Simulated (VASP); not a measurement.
# Mn (P6_3/mmc) in VASP: a series of runs

The runs below take Mn through single point, with LDA.

Everything below comes from runs of VASP 6.6.1. Logs are shortened: lines on timing, memory, paths and dates and some standing lists are left out, and cuts for length are marked.

## Step 1: The cell of the first run

Symmetry: P6_3/mmc, No. 194, hexagonal system. The conventional cell has a = 2.401 Å, b = 2.401 Å, c = 7.732 Å, α = 90.00°, β = 90.00°, γ = 120.00°. Mn (site symmetry -3m) has 12 Mn at 2.38 to 2.40 Å within 3.1 Å. Within 3.1 Å of Mn (site symmetry -6m2) lie 12 Mn at 2.38 to 2.40 Å.

## Step 2: Single point, LDA (volume scaled by 0.96)

INCAR reads:

```
  PREC = Accurate
  ENCUT = 520
  EDIFF = 1E-6
  ISMEAR = -1
  SIGMA = 0.1
  LREAL = False
  LASPH = True
  NELM = 80
  ALGO = Normal
  ISIF = 2
  LWAVE = False
  LCHARG = False
  GGA = CA
  NBANDS = 34
```

KPOINTS reads:

```
regular mesh
0
Gamma
  17 17 5
```

POSCAR reads:

```
Mn
1.0
    2.4011087737      0.0000000000      0.0000000000
   -1.2005543868      2.0794211953      0.0000000000
    0.0000000000      0.0000000000      7.7318475904
Mn
4
Direct
    1.0000000000      0.0000000000      1.0000000000
    1.0000000000      1.0000000000      0.5000000000
    0.3333333333      0.6666666667      0.2500000000
    0.6666666667      0.3333333333      0.7500000000
```

Potentials or basis: VASP PAW LDA potentials, release 64 (Mn_pv).

Launch:

```console
$ cat potpaw_LDA.64/Mn_pv/POTCAR > POTCAR
$ mpirun -np 1 vasp_std > vasp.out
```

OUTCAR:

```text
PREC = Accurate
   ENCUT = 520
   EDIFF = 1E-6
   ISMEAR = -1
   LREAL = False
   LASPH = True
   NELM = 80
   ISIF = 2
   GGA = CA

 ion  position               nearest neighbor table
   1  0.000  0.000  0.000-   3 2.38   4 2.38   3 2.38   4 2.38   4 2.38   3 2.38
   2  0.000  0.000  0.500-   3 2.38   4 2.38   3 2.38   4 2.38   4 2.38   3 2.38
   3  0.333  0.667  0.250-   1 2.38   2 2.38   1 2.38   2 2.38   1 2.38   2 2.38
   4  0.667  0.333  0.750-   1 2.38   2 2.38   1 2.38   2 2.38   1 2.38   2 2.38

  LATTYP: Found a hexagonal cell.
 ALAT       =     2.4011087737
 C/A-ratio  =     3.2201155046

  Lattice vectors:

 A1 = (   2.4011087737,   0.0000000000,   0.0000000000)
 A2 = (  -1.2005543868,   2.0794211953,   0.0000000000)
 A3 = (   0.0000000000,   0.0000000000,   7.7318475904)

Analysis of symmetry for initial positions (statically):
=====================================================================
 Subroutine PRICEL returns:
 Original cell was already a primitive cell.

 Routine SETGRP: Setting up the symmetry group for a
 hexagonal supercell.

 Subroutine GETGRP returns: Found 24 space group operations
 (whereof 12 operations were pure point group operations)
 out of a pool of 24 trial point group operations.

The static configuration has the point symmetry D_3d.
 The point group associated with its full space group is D_6h.

Analysis of symmetry for dynamics (positions and initial velocities):
=====================================================================
 Subroutine PRICEL returns:
 Original cell was already a primitive cell.

 Routine SETGRP: Setting up the symmetry group for a
 hexagonal supercell.

 Subroutine GETGRP returns: Found 24 space group operations
 (whereof 12 operations were pure point group operations)
 out of a pool of 24 trial point group operations.

The dynamic configuration has the point symmetry D_3d.
 The point group associated with its full space group is D_6h.

 Subroutine INISYM returns: Found 24 space group operations
 (whereof 12 operations are pure point group operations),
 and found     1 'primitive' translations

----------------------------------------------------------------------------------------

                                     Primitive cell

  volume of cell :      38.6045

  direct lattice vectors                    reciprocal lattice vectors
     2.401108774  0.000000000  0.000000000     0.416474260  0.240451526  0.000000000
    -1.200554387  2.079421195  0.000000000     0.000000000  0.480903052  0.000000000
     0.000000000  0.000000000  7.731847590     0.000000000  0.000000000  0.129335193

  length of vectors
     2.401108774  2.401108774  7.731847590     0.480903052  0.480903052  0.129335193

  position of ions in fractional coordinates (direct lattice)
     0.000000000  0.000000000  0.000000000
     0.000000000  0.000000000  0.500000000
     0.333333333  0.666666667  0.250000000
     0.666666667  0.333333333  0.750000000

  ion indices of the primitive-cell ions
   primitive index   ion index
                 1           1
                 2           2
                 3           3
                 4           4

----------------------------------------------------------------------------------------

 KPOINTS: regular mesh

Automatic generation of k-mesh.
 Grid dimensions read from file:
 generate k-points for:   17   17    5

 Generating k-lattice:

  Cartesian coordinates                     Fractional coordinates (reciprocal lattice)
     0.024498486  0.014144207  0.000000000     0.058823529  0.000000000  0.000000000
     0.000000000  0.028288415  0.000000000     0.000000000  0.058823529  0.000000000
     0.000000000  0.000000000  0.025867039     0.000000000  0.000000000  0.200000000

  Length of vectors
     0.028288415  0.028288415  0.025867039

  Shift w.r.t. Gamma in fractional coordinates (k-lattice)
     0.000000000  0.000000000  0.000000000

 Subroutine IBZKPT returns following result:
 ===========================================

 Found     99 irreducible k-points:

 Following reciprocal coordinates:
            Coordinates               Weight
  0.000000  0.000000  0.000000      1.000000
  0.058824  0.000000  0.000000      6.000000
  0.117647 -0.000000  0.000000      6.000000
  0.176471 -0.000000  0.000000      6.000000
  0.235294 -0.000000  0.000000      6.000000
  0.294118  0.000000  0.000000      6.000000
[... 16 lines left out ...]
  0.411765  0.117647  0.000000     12.000000
  0.176471  0.176471  0.000000      6.000000
 [... further k-points ...]
   k-points           NKPTS =     99   k-points in BZ     NKDIM =     99   number of bands    NBANDS=     34
   number of dos      NEDOS =    301   number of ions     NIONS =      4
   total plane-waves  NPLWV =  19440
   dimension x,y,z NGX =    18 NGY =   18 NGZ =   60
   dimension x,y,z NGXF=    36 NGYF=   36 NGZF=  120
   ions per type =               4
   NGX,Y,Z   is equivalent  to a cutoff of  12.46, 12.46, 12.90 a.u.
   NGXF,Y,Z  is equivalent  to a cutoff of  24.93, 24.93, 25.80 a.u.
 SYSTEM =  unknown system
   PREC   = accura    normal or accurate (medium, high low for compatibility)
   ISTART =      0    job   : 0-new  1-cont  2-samecut
   ICHARG =      2    charge: 1-file 2-atom 10-const
   ISPIN  =      1    spin polarized calculation?
   LNONCOLLINEAR =      F non collinear calculations
   LSORBIT =      F    spin-orbit coupling
   LASPH  =      T    aspherical Exc in radial PAW
   ENCUT  =  520.0 eV  38.22 Ry    6.18 a.u.   4.46  4.46 14.38*2*pi/ulx,y,z
   NELM   =     80;   NELMIN=  2; NELMDL= -5     # of ELM steps
   EDIFF  = 0.1E-05   stopping-criterion for ELM
   LREAL  =      F    real-space projection
   EDIFFG = 0.1E-04   stopping-criterion for IOM
   NSW    =      0    number of steps for IOM
   IBRION =     -1    ionic relax: 0-MD 1-quasi-New 2-CG
   NFREE  =      0    steps in history (QN), initial steepest desc. (CG)
   ISIF   =      2    stress and relaxation
   ISYM   =      2    0-nonsym 1-usesym 2-fastsym
   POTIM  = 0.5000    time-step for ionic-motion
   TEBEG  =    0.0;   TEEND  =   0.0 temperature during run
   PSTRESS=    0.0 pullay stress
   NELECT =      52.0000    total number of electrons
   NUPDOWN=      -1.0000    fix difference up-down
   EMIN   =  10.00;   EMAX   =-10.00  energy-range for DOS
   EFERMI =   0.00;   METHOD = LEGACY
   ISMEAR =    -1;   SIGMA  =   0.10  broadening in eV -4-tet -1-fermi 0-gaus
   EFERMI_NEDOS =   21; number of points for ismear=-14 and -15
   IALGO  =     38    algorithm
   IMIX   =      4    mixing-type and parameters
     AMIX     =   0.40;   BMIX     =  1.00
     AMIX_MAG =   1.60;   BMIX_MAG =  1.00
  volume/ion in A,a.u.               =       9.65        65.13
  Fermi-wavevector in a.u.,A,eV,Ry     =   1.807993  3.416611 44.475252  3.268839
  Thomas-Fermi vector in A             =   2.867162
   LORBIT       =      0    0 simple, 1 ext, 2 COOP (PROOUT), +10 PAW based schemes
   GGA     = CA    functional components
   LHFCALC =     F    Hartree Fock is set to
   AEXX    =    0.0000 exact exchange contribution
   IVDW    =     0    specifies the selected vdW correction
   LEPSILON=     F    determine dielectric tensor
   LRPA    =     F    only Hartree local field effects (RPA)
 non-spin polarized calculation
  energy-cutoff  :      520.00
  volume of cell :       38.60
 maximum number of plane-waves:      1067
 NGX is ok and might be reduce to    18
   NGX =  9   NGY =  9   NGZ = 29

 number of electron      51.9999977 magnetization

 Free energy of the ion-electron system (eV)
  ---------------------------------------------------
  ext. energy  EPLUGINS =         0.00000000
  ---------------------------------------------------
  free energy    TOTEN  =       -40.60118815 eV

  energy without entropy =      -40.45346911  energy(sigma->0) =      -40.52732863

 E-fermi :  11.8517     XC(G=0): -15.0387

 val. band max:       11.8503642871   @ k =   0.2941   0.1765   0.0000
 cond. band min:      11.8551646419   @ k =   0.1765   0.0588   0.0000
 fundamental gap:      0.0048003548
 Fermi energy:        11.8516514031

 k-point     1 :       0.0000    0.0000    0.0000
  band No.  band energies     occupation
      1     -36.3242      2.00000
      2     -35.8042      2.00000
      3     -35.7266      2.00000
      4     -35.3472      2.00000
      5     -35.3472      2.00000
      6     -35.2737      2.00000
[... 26 lines left out ...]
     33      13.1764      0.00000
     34      13.1764      0.00000

 k-point     2 :       0.0588    0.0000    0.0000
  band No.  band energies     occupation
      1     -36.3115      2.00000
      2     -35.8073      2.00000
      3     -35.7311      2.00000
      4     -35.3745      2.00000
      5     -35.3561      2.00000
      6     -35.2940      2.00000
[... 26 lines left out ...]
     33      13.1651      0.00000
     34      13.2298      0.00000

 k-point     3 :       0.1176   -0.0000    0.0000
  band No.  band energies     occupation
      1     -36.2746      2.00000
      2     -35.8202      2.00000
      3     -35.7494      2.00000
      4     -35.4509      2.00000
      5     -35.3812      2.00000
      6     -35.3486      2.00000
[... 26 lines left out ...]
     33      13.1389      0.00001
     34      13.3952      0.00000

 k-point     4 :       0.1765   -0.0000    0.0000
  band No.  band energies     occupation
      1     -36.2166      2.00000
      2     -35.8524      2.00000
      3     -35.7957      2.00000
      4     -35.5620      2.00000
      5     -35.4526      2.00000
      6     -35.4182      2.00000
[... 26 lines left out ...]
     33      13.5260      0.00000
     34      13.6596      0.00000

 k-point     5 :       0.2353   -0.0000    0.0000
  band No.  band energies     occupation
      1     -36.1447      2.00000
      2     -35.9123      2.00000
      3     -35.8830      2.00000
      4     -35.6901      2.00000
      5     -35.5993      2.00000
      6     -35.4776      2.00000
[... 621 lines left out ...]
 k-point    22 :       0.3529    0.1176    0.0000
  band No.  band energies     occupation
      1     -36.1834      2.00000
      2     -36.1825      2.00000
      3     -35.9932      2.00000
      4     -35.9771      2.00000
      5     -35.8289      2.00000
      6     -35.6299      2.00000
[... 26 lines left out ...]
     33      15.0678      0.00000
     34      16.0709      0.00000

 k-point    23 :       0.4118    0.1176    0.0000
  band No.  band energies     occupation
      1     -36.2265      2.00000
      2     -36.2198      2.00000
      3     -36.0373      2.00000
      4     -36.0134      2.00000
      5     -35.7457      2.00000
      6     -35.6618      2.00000
[... 26 lines left out ...]
     33      15.6436      0.00000
     34      16.6413      0.00000

 k-point    24 :       0.1765    0.1765    0.0000
  band No.  band energies     occupation
      1     -36.0389      2.00000
      2     -36.0011      2.00000
      3     -35.9777      2.00000
      4     -35.8009      2.00000
      5     -35.7717      2.00000
      6     -35.5777      2.00000
[... 26 lines left out ...]
     33      13.8701      0.00000
     34      14.5609      0.00000

 [... further k-points ...]
[... 5 lines left out ...]
  --------------------------------------------------------------------------------------
  -------------------------------------------------------------------------------------
  Total        3.6950329      3.6950329      3.6324664      0.0000000     -0.0000000      0.0000000
  in kB      153.3526581    153.3526581    150.7559972      0.0000000     -0.0000000      0.0000000
  external PRESSURE =     152.4871044 kB  Pullay stress =       0.0000000 kB

 VOLUME and BASIS-vectors are now :
 -----------------------------------------------------------------------------
  energy-cutoff  :      520.00
  volume of cell :       38.60
      direct lattice vectors                 reciprocal lattice vectors
     2.401108774  0.000000000  0.000000000     0.416474260  0.240451526  0.000000000
    -1.200554387  2.079421195  0.000000000     0.000000000  0.480903052  0.000000000
     0.000000000  0.000000000  7.731847590     0.000000000  0.000000000  0.129335193

 POSITION                                       TOTAL-FORCE (eV/Angst)
 -----------------------------------------------------------------------------------
      0.00000      0.00000      0.00000        -0.000000     -0.000000      0.000000
      0.00000      0.00000      3.86592        -0.000000     -0.000000      0.000000
     -0.00000      1.38628      1.93296        -0.000000      0.000000      0.000000
      1.20055      0.69314      5.79889         0.000000     -0.000000     -0.000000
 -----------------------------------------------------------------------------------
    total drift:                                0.000000     -0.000000      0.000000

  FREE ENERGIE OF THE ION-ELECTRON SYSTEM (eV)
  ---------------------------------------------------
  free  energy   TOTEN  =       -40.6011881542 eV

  energy  without entropy=      -40.4534691063  energy(sigma->0) =      -40.52732863
```

Run time: 68 s. Hardware: 1 thread of Intel Xeon 6975P-C (Granite Rapids), shared host; peak memory 0.19 GiB.

Results:

```
Free energy            : -40.6012 eV
Pressure               : 15.2 GPa
Band gap on the k mesh : zero (band 26 reaches 13.35 eV, above the bottom of band 27 at 10.87 eV)
```

Stress tensor (GPa, compression positive):
```
15.34  0.00  0.00
 0.00 15.34  0.00
 0.00  0.00 15.08
```

Caveat: the run has no spin polarisation.

(Continued in part 2 of 2.)
